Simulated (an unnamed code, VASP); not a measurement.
# Si in VASP and in the unnamed code

```
CELL_PARAMETERS angstrom
0.00000 5.43000 5.43000
5.43000 0.00000 5.43000
5.43000 5.43000 0.00000
ATOMIC_POSITIONS crystal
Si 0.00023 0.00051 0.00024
Si 0.12342 0.12349 0.12342
Si 0.99687 0.99693 0.50344
Si 0.12305 0.12320 0.63100
Si 0.99689 0.50354 0.99689
Si 0.12303 0.63130 0.12304
Si 0.99676 0.50339 0.50320
Si 0.12609 0.62477 0.62471
Si 0.50344 0.99693 0.99687
Si 0.63100 0.12320 0.12306
Si 0.50319 0.99689 0.50320
Si 0.62470 0.12610 0.62470
Si 0.50320 0.50339 0.99676
Si 0.62471 0.62477 0.12609
Si 0.49999 0.50000 0.49999
Si 0.62457 0.62470 0.62457
Si 0.25022 0.25053 0.25023
```

Alike in both runs: functional LDA; k mesh 2 × 2 × 2; occupations gaussian, width 0.05 eV; no spin polarisation.

The unnamed code relaxed the structure, and its values are those at the end. VASP's run is a single point on that final structure, the one shown.

|  | VASP | unnamed code |
| --- | --- | --- |
| version | VASP 6.6.1 | unnamed code |
| potentials or method | VASP PAW LDA potentials, release 64 (Si) | scalar-relativistic, plane waves, PAW |
| plane-wave cutoff (eV) | 520 | 420 |
| valence electrons in the cell | 68 | 68 |

The unnamed code gave:

| Property | Result |
| --- | --- |
| rms of the force components (eV/Å) | 0.012 |

**Question.** Which values does VASP return?

**Answer.** rms of the force components (eV/Å): 0.011.

The unnamed code warns that its potentials were made for another functional, while VASP's fit it. LDA's correlation is that of Perdew and Zunger in VASP and of Perdew and Wang (1992) in the unnamed code.

The k mesh is coarse, so the values compare programs but aren't converged.

How long it took:

|  | VASP | unnamed code |
| --- | --- | --- |
| wall time | not given | 14 s |
| run on | 1 core | 1 thread |
| processor | Intel Xeon 6975P-C (Granite Rapids) | Arm Neoverse V2 |
| launch command | `mpirun -np 1 vasp_std > vasp.out` | `dft run input.yaml --threads 1 --pin off --max-ram 3072MiB --backend cpu --events-out ev --progress --plain --runs-dir out` |

Each run was timed once on a shared host, so it is rough. The unnamed code's time covers its whole relaxation, of 4 steps. The unnamed code was a development build.
